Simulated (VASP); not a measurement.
Wanted: the native input for a VASP 6.6.1 run.

```yaml
Task: single point
Functional: LDA
Potentials_or_basis: VASP PAW LDA potentials, release 64 (Co)
Cutoff: 520 eV
k_mesh: 17 × 17 × 17
Occupations: fermi-dirac, width 0.136057 eV
Spin: no spin polarisation
Dipole_correction: no
Further_INCAR_settings: ALGO = Normal; EDIFF = 1e-06; NBANDS = 10
```

The structure of Co lies in POSCAR:

```
Co
1.0
   -1.3505713174      1.3505713174      1.3505713174
    1.3505713174     -1.3505713174      1.3505713174
    1.3505713174      1.3505713174     -1.3505713174
Co
1
Direct
    0.0000000000      0.0000000000      0.0000000000
```

The input as run:

INCAR

```
PREC = Accurate
ENCUT = 520
EDIFF = 1E-6
ISMEAR = -1
SIGMA = 0.13605693000000002
LREAL = False
LASPH = True
NELM = 60
ALGO = Normal
ISIF = 2
LWAVE = False
LCHARG = False
GGA = CA
NBANDS = 10
```

KPOINTS

```
Automatic mesh
0
Gamma
  17 17 17
```

Potentials or basis: VASP PAW LDA potentials, release 64 (Co).

Command:

```console
$ cat potpaw_LDA.64/Co/POTCAR > POTCAR
$ mpirun -np 1 vasp_std > vasp.out
```

Results of the run:

```yaml
Pressure: -0.9 GPa
```

Caveat: the run has no spin polarisation.

Wall time 18 s on 1 thread of Intel Xeon 8259CL, on a shared host, peak memory 0.13 GiB.
